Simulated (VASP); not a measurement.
# Ga12BO18 (a cell with a defect) in VASP: a series of runs, part 2 of 2

VASP 6.6.1. The steps go on from the part before.

### Step 4. Single point, LDA, collinear spin

INCAR reads:

```
  PREC = Accurate
  ENCUT = 520
  EDIFF = 1E-6
  ISMEAR = -1
  SIGMA = 0.01
  LREAL = Auto
  LASPH = True
  NELM = 200
  ALGO = Normal
  ISIF = 2
  LWAVE = False
  LCHARG = False
  ISPIN = 2
  MAGMOM = 0 0 0 0 0 0 0 0 0 0.08 0 0.03 0.01 0 0 0 0.07 0 0.01 0 0 0 0 0.01 0.01 0.02 0.03 0.06 0.12 0.02 0.05
  LORBIT = 11
  NUPDOWN = 1.0
  NBANDS = 158
  GGA_COMPAT = False
```

KPOINTS reads:

```
Automatic mesh
0
Gamma
  1 1 1
  0.25 0.25 0.25
```

POSCAR reads:

```
Ga12BO18
1.0
    0.0000000000      9.2496621800      0.0000000000
   -1.3977182400      0.0000000000      5.7085775500
    6.2279771500     -1.5416103600      0.0067278600
Ga O B
12 18 1
Direct
    0.1266186200      0.6675002000      0.6735519000
    0.2285566400      0.3145323300      0.3068430000
    0.3129758600      0.1990492100      0.8182441300
    0.0348059600      0.7922255700      0.1659156900
    0.4471440300      0.6832956800      0.6959122000
    0.5503387600      0.3145265600      0.3201362100
    0.6406001900      0.1946614300      0.7955894100
    0.3688883800      0.7942701700      0.1827880300
    0.7697589400      0.6688118100      0.6634090900
    0.9010411300      0.2967182400      0.3058655400
    0.9738379600      0.2341792900      0.8212115900
    0.7112803900      0.7538660600      0.1556656400
    0.1747955700      0.7477486200     -0.0033084600
    0.1690011700      0.2515903100      0.9796798600
    0.2795483900      0.4296738900      0.6510182700
    0.0626414100      0.5617500300      0.3363290500
    0.0770365100      0.1022701500      0.3168561200
    0.2792056000      0.8855859600      0.6661564300
    0.5080402300      0.7383736800      0.0180290800
    0.5080793800      0.2359645200      0.9910851000
    0.5944154400      0.4556115200      0.6710055800
    0.3896332400      0.5582092600      0.3398051300
    0.3915047100      0.1071963300      0.3274037800
    0.6075031400      0.8758262100      0.6832266700
    0.8470224800      0.7163217200     -0.0270265900
    0.8347382500      0.2474511200      0.9850904200
    0.9562694100      0.4648491900      0.6543313000
    0.7230081600      0.5178212800      0.3378816500
    0.7017906300      0.1395743300      0.4903562500
    0.9164441500      0.9348676600      0.6137410200
    0.8123770600      1.0081373900      0.4264198900
```

Potentials or basis: VASP PAW LDA potentials, release 64 (Ga_d, O, B).

Launch:

```
$ cat potpaw_LDA.64/Ga_d/POTCAR potpaw_LDA.64/O/POTCAR potpaw_LDA.64/B/POTCAR > POTCAR
$ mpirun -np 1 vasp_std > vasp.out
```

OUTCAR:

```text
PREC = Accurate
   ENCUT = 520
   EDIFF = 1E-6
   ISMEAR = -1
   LREAL = Auto
   LASPH = True
   NELM = 200
   ISIF = 2
   ISPIN = 2
   LORBIT = 11
   NUPDOWN = 1.0

 ion  position               nearest neighbor table
   1  0.127  0.668  0.674-  18 1.92  27 1.94  13 1.96  15 2.00  16 2.05
   2  0.229  0.315  0.307-  17 1.90  23 1.94  14 1.98  22 2.01  15 2.09  16 2.12
   3  0.313  0.199  0.818-  14 1.86  20 1.86  18 1.86  15 1.90
   4  0.035  0.792  0.166-  17 1.85  25 1.86  13 1.86  16 1.91
   5  0.447  0.683  0.696-  24 1.89  21 1.92  18 1.96  19 1.96  15 2.07  22 2.17
   6  0.550  0.315  0.320-  23 1.92  28 1.96  20 1.99  29 2.00  22 2.07  21 2.15
   7  0.641  0.195  0.796-  24 1.84  21 1.89  26 1.89  20 1.93  29 2.12
   8  0.369  0.794  0.183-  19 1.84  23 1.85  22 1.88  13 1.88
   9  0.770  0.669  0.663-  25 1.90  24 1.94  28 2.01  21 2.07  27 2.11  30 2.20
  10  0.901  0.297  0.306-  26 1.95  17 1.99  16 2.10  28 2.12  27 2.16  31 2.25
  11  0.974  0.234  0.821-  14 1.84  26 1.84  27 1.90  30 1.93
  12  0.711  0.754  0.156-  19 1.87  25 1.89  28 2.00  31 2.04
  13  0.175  0.748  0.997-   4 1.86   8 1.88   1 1.96
  14  0.169  0.252  0.980-  11 1.84   3 1.86   2 1.98
  15  0.280  0.430  0.651-   3 1.90   1 2.00   5 2.07   2 2.09
  16  0.063  0.562  0.336-   4 1.91   1 2.05  10 2.10   2 2.12
  17  0.077  0.102  0.317-   4 1.85   2 1.90  10 1.99
  18  0.279  0.886  0.666-   3 1.86   1 1.92   5 1.96
  19  0.508  0.738  0.018-   8 1.84  12 1.87   5 1.96
  20  0.508  0.236  0.991-   3 1.86   7 1.93   6 1.99
  21  0.594  0.456  0.671-   7 1.89   5 1.92   9 2.07   6 2.15
  22  0.390  0.558  0.340-   8 1.88   2 2.01   6 2.07   5 2.17
  23  0.392  0.107  0.327-   8 1.85   6 1.92   2 1.94
  24  0.608  0.876  0.683-   7 1.84   5 1.89   9 1.94
  25  0.847  0.716  0.973-   4 1.86  12 1.89   9 1.90
  26  0.835  0.247  0.985-  11 1.84   7 1.89  10 1.95
  27  0.956  0.465  0.654-  11 1.90   1 1.94   9 2.11  10 2.16
  28  0.723  0.518  0.338-   6 1.96  12 2.00   9 2.01  10 2.12
  29  0.702  0.140  0.490-  31 1.37   6 2.00   7 2.12
  30  0.916  0.935  0.614-  31 1.50  11 1.93   9 2.20
  31  0.812  0.008  0.426-  29 1.37  30 1.50  12 2.04  10 2.25

  LATTYP: Found a triclinic cell.
 ALAT       =     5.8771994966
 B/A-ratio  =     1.6412011407
 C/A-ratio  =     2.7541529852
 COS(alpha) =     0.0064926560
 COS(beta)  =     0.5439765005
 COS(gamma) =     0.7621873503

  Lattice vectors:

 A1 = (   1.3977182400,   0.0000000000,  -5.7085775500)
 A2 = (   7.6256953900,  -1.5416103600,  -5.7018496900)
 A3 = (  -9.6605178200,  -6.1664414600, -11.4306108200)

Analysis of symmetry for initial positions (statically):
=====================================================================
 Subroutine PRICEL returns:
 Original cell was already a primitive cell.

 Routine SETGRP: Setting up the symmetry group for a
 triclinic supercell.

 Subroutine GETGRP returns: Found  1 space group operations
 (whereof  1 operations were pure point group operations)
 out of a pool of  2 trial point group operations.

The static configuration has the point symmetry C_1 .

Analysis of symmetry for dynamics (positions and initial velocities):
=====================================================================
 Subroutine PRICEL returns:
 Original cell was already a primitive cell.

 Routine SETGRP: Setting up the symmetry group for a
 triclinic supercell.

 Subroutine GETGRP returns: Found  1 space group operations
 (whereof  1 operations were pure point group operations)
 out of a pool of  2 trial point group operations.

The dynamic configuration has the point symmetry C_1 .

Analysis of structural, dynamic, and magnetic symmetry:
=====================================================================
 Subroutine PRICEL returns:
 Original cell was already a primitive cell.
[... 161 lines left out ...]
     AMIX     =   0.40;   BMIX     =  1.00
     AMIX_MAG =   1.60;   BMIX_MAG =  1.00
  volume/ion in A,a.u.               =      10.61        71.61
  Fermi-wavevector in a.u.,A,eV,Ry     =   1.527121  2.885840 31.730116  2.332098
  Thomas-Fermi vector in A             =   2.635060
   LORBIT       =     11    0 simple, 1 ext, 2 COOP (PROOUT), +10 PAW based schemes
   GGA     = CA    functional components
   LHFCALC =     F    Hartree Fock is set to
   AEXX    =    0.0000 exact exchange contribution
   IVDW    =     0    specifies the selected vdW correction
   LEPSILON=     F    determine dielectric tensor
   LRPA    =     F    only Hartree local field effects (RPA)
 spin polarized calculation
  energy-cutoff  :      520.00
  volume of cell :      328.94
 maximum number of plane-waves:      8866
 NGX is ok and might be reduce to    70

 number of electron     267.0000014 magnetization       1.0000028

 Free energy of the ion-electron system (eV)
  ---------------------------------------------------
  ext. energy  EPLUGINS =         0.00000000
  ---------------------------------------------------
  free energy    TOTEN  =      -208.56731363 eV

  energy without entropy =     -208.56731363  energy(sigma->0) =     -208.56731363

 E-fermi :   4.7723     XC(G=0): -12.0700

 val. band max:        6.1908189394   @ k =   0.2500   0.2500   0.2500
 cond. band min:       6.5717069697   @ k =   0.2500   0.2500   0.2500
 fundamental gap:      0.3808880303
 Fermi energy:         6.4431980941

 spin component 1

 k-point     1 :       0.2500    0.2500    0.2500
  band No.  band energies     occupation
      1     -15.2446      1.00000
      2     -14.7307      1.00000
      3     -14.5169      1.00000
      4     -14.3618      1.00000
      5     -14.0673      1.00000
      6     -14.0256      1.00000
[... 137 lines left out ...]
    144      10.1660      0.00000
    145      10.5249      0.00000
 Fermi energy:         4.7723165757

 spin component 2

 k-point     1 :       0.2500    0.2500    0.2500
  band No.  band energies     occupation
      1     -15.1410      1.00000
      2     -14.7113      1.00000
      3     -14.4736      1.00000
      4     -14.3419      1.00000
      5     -14.0350      1.00000
      6     -13.9890      1.00000
[... 137 lines left out ...]
    144      10.2121      0.00000
    145      10.5780      0.00000
 [bands above 145 left out]

------------------------ aborting loop because EDIFF is reached ----------------------------------------

  FORCE on cell =-STRESS in cart. coord.  units (eV):
  Direction    XX          YY          ZZ          XY          YZ          ZX
  --------------------------------------------------------------------------------------
  -------------------------------------------------------------------------------------
  Total      -15.5450641     -9.8570543     -5.1851599     -6.5908982     -1.4517835      3.0637844
  in kB      -75.7159645    -48.0111478    -25.2555651    -32.1025508     -7.0712599     14.9228967
  external PRESSURE =     -49.6608925 kB  Pullay stress =       0.0000000 kB

 VOLUME and BASIS-vectors are now :
 -----------------------------------------------------------------------------
  energy-cutoff  :      520.00
  volume of cell :      328.94
      direct lattice vectors                 reciprocal lattice vectors
     0.000000000  9.249662180  0.000000000     0.026753887  0.108112056  0.006550563
    -1.397718240  0.000000000  5.708577550    -0.000189185  0.000000000  0.175128666
     6.227977150 -1.541610360  0.006727860     0.160523321  0.000000000  0.039303377

 POSITION                                       TOTAL-FORCE (eV/Angst)
 -----------------------------------------------------------------------------------
      3.26189      0.13282      3.81501         0.049690      0.107718     -0.129053
      1.47138      1.64104      1.79760         0.019270      0.031268     -0.052913
      4.81779      1.63351      1.14179         0.033260     -0.030615      0.003837
     -0.07399      0.06617      4.52360        -0.064302      0.063932     -0.025078
      3.37907      3.06311      3.90533         0.028420      0.099069     -0.025011
      1.55418      4.59692      1.79765         0.076613     -0.024536      0.022195
[... 23 lines left out ...]
      2.51568      7.53065      5.34089        -0.086884     -0.217983      0.180409
      2.64436      6.85684      0.04932         0.171381     -0.158449      0.062389
 -----------------------------------------------------------------------------------
    total drift:                                0.005784      0.000690      0.000633

  FREE ENERGIE OF THE ION-ELECTRON SYSTEM (eV)
  ---------------------------------------------------
  free  energy   TOTEN  =      -208.5673136298 eV

  energy  without entropy=     -208.5673136298  energy(sigma->0) =     -208.56731363

 total charge

# of ion       s       p       d       tot
------------------------------------------
    1        0.684   0.711  10.223  11.618
    2        0.676   0.733  10.249  11.657
    3        0.733   0.827  10.242  11.801
    4        0.734   0.829  10.243  11.807
    5        0.682   0.763  10.269  11.714
    6        0.675   0.713  10.230  11.618
[... 23 lines left out ...]
   30        1.547   3.487   0.000   5.034
   31        0.702   1.329   0.000   2.031
--------------------------------------------------
tot         37.229  73.310 122.732 233.271

 magnetization (x)

# of ion       s       p       d       tot
------------------------------------------
    1        0.000  -0.000   0.000   0.000
    2        0.004   0.001   0.001   0.006
    3        0.001   0.000   0.000   0.001
    4        0.000   0.001   0.000   0.001
    5        0.001   0.001   0.000   0.002
    6        0.002  -0.001   0.001   0.003
[... 23 lines left out ...]
   30       -0.000   0.016   0.000   0.016
   31        0.006   0.109   0.000   0.115
--------------------------------------------------
tot          0.237   0.529   0.027   0.792
```

Wall time 5 min (1 thread of Oxide Virtual Turin-like, shared host); peak memory 0.35 GiB.

Results:

```yaml
Free_energy: -208.5673 eV
Pressure: -5.0 GPa
Largest_force: 0.296 eV/Å
Net_moment: 1.00 μB per cell
Site_moments: Ga +0.00, +0.01, +0.19, +0.09 (each value once); O +0.01, +0.00, +0.06, +0.02, +0.03, +0.05, +0.14 (each value once); B +0.12 μB
Valence_electrons_inside_the_program's_atomic_spheres: Ga 11.62, 11.66, 11.80, 11.81, 11.71, 11.78, 11.83, 11.60, 11.61 (each value once); O 5.03, 5.04, 5.02, 4.99, 5.01, 5.05, 5.00, 5.13 (each value once); B 2.03
```

Forces in eV/Å, atoms in the order of the input:
```
Ga   0.050  0.108 -0.129
Ga   0.019  0.031 -0.053
Ga   0.033 -0.031  0.004
Ga  -0.064  0.064 -0.025
Ga   0.028  0.099 -0.025
Ga   0.077 -0.025  0.022
Ga  -0.041  0.043  0.013
Ga  -0.071  0.014 -0.015
Ga   0.080 -0.076 -0.022
Ga  -0.053  0.095  0.085
Ga   0.046 -0.013  0.022
Ga  -0.042 -0.020 -0.113
O    0.069 -0.005 -0.001
O   -0.061 -0.008  0.001
O   -0.052 -0.019  0.073
O    0.072  0.010 -0.027
O   -0.214 -0.019  0.038
O    0.239  0.017 -0.092
O    0.006  0.000  0.001
O   -0.089 -0.055  0.008
O   -0.066  0.044  0.001
O    0.026 -0.027 -0.065
O   -0.216  0.006  0.077
O    0.132  0.037 -0.023
O    0.049 -0.030  0.000
O   -0.116  0.061  0.010
O    0.009  0.035  0.020
O    0.086 -0.047 -0.013
O   -0.019  0.085 -0.014
O   -0.087 -0.218  0.180
B    0.171 -0.158  0.062
```

Stress tensor (GPa, compression positive):
```
-7.57 -3.21  1.49
-3.21 -4.80 -0.71
 1.49 -0.71 -2.53
```

Caveat: the k points lie up to 1.10 Å⁻¹ apart, too coarse for converged energies, forces and pressures; the total moment is fixed, so each spin has its own Fermi level and the state may be an excited one.

### Step 5. The runs side by side

```csv
level,potentials or basis,cell,pressure (GPa),moment (μB),largest force (eV/Å)
PBE,"VASP PAW PBE potentials, release 64 (Ga_d, O, B)","as given, atomic positions A",6.8,1.00,0.14
PBE,"VASP PAW PBE potentials, release 64 (Ga_d, O, B)","as given, atomic positions B",6.9,1.00,0.13
LDA,"VASP PAW LDA potentials, release 64 (Ga_d, O, B)","as given, atomic positions C",-5.0,1.00,0.30
```

Alike in all rows: task single point; spin collinear; fixed moment (μB) 1.0; k mesh 1 × 1 × 1, shifted; cutoff (eV) 520; smearing fermi-dirac 0.01 eV.

Caveats: all runs use coarse meshes; the total moment is fixed, so each spin has its own Fermi level and the state may be an excited one.

Absolute energies hang on the potentials; compare differences alone.
